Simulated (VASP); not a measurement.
The system is CoO.

```
Co O
1.0
     2.66125    0.00000    0.00000
     0.00000    2.66125    0.00000
     0.00000    0.00000    2.66125
Co O
1 1
Direct
  0.00000 0.00000 0.00000
  0.50000 0.50000 0.50000
```

| Quantity | Value |
| --- | --- |
| Program | VASP 6.6.1 |
| Task | relaxation of cell and atoms |
| Functional | PBE |
| Potentials or basis | VASP PAW PBE potentials, release 64 (Co, O) |
| Cutoff | 600 eV |
| k mesh | 10 × 10 × 10 |
| Occupations | gaussian, width 0.02 eV |
| Spin | no spin polarisation |
| Hubbard terms | Co d U = 3.32 eV |

At the start: pressure -22.3 GPa; volume 9.42 Å³/atom.

**Question.** How do energy, volume and symmetry change on relaxing?

**Answer.** Over 3 steps the energy falls by 95.8 meV/atom and the volume is 8.22 Å³/atom (-12.8 %); space group Pm-3m (No. 221, to 0.1 Å) before and after.

The path:
```csv
step,energy change (eV),largest force (eV/Å),pressure (GPa),volume (Å³)
1,0.0000,0.0000,-22.35,18.85
2,-0.1489,0.0000,15.28,15.48
3,-0.1916,0.0000,-0.07,16.44
```

Final structure:
```
Co O
1.0
     2.54255    0.00000    0.00000
     0.00000    2.54255    0.00000
     0.00000    0.00000    2.54255
Co O
1 1
Direct
  0.00000 0.00000 0.00000
  0.50000 0.50000 0.50000
```

Caveat: an odd number of electrons without spin polarisation forces a metal; a magnetic or distorted state may lie lower; the run has no spin polarisation; U without spin polarisation on a metal has little footing.

Cost: the PBE+U cell relaxation behind this (2 atoms in its input) took 54 s of wall time on one MPI rank of Intel Xeon 8259CL. The command was `mpirun -np 1 vasp_std > vasp.out`. The host was shared, so the time is rough.
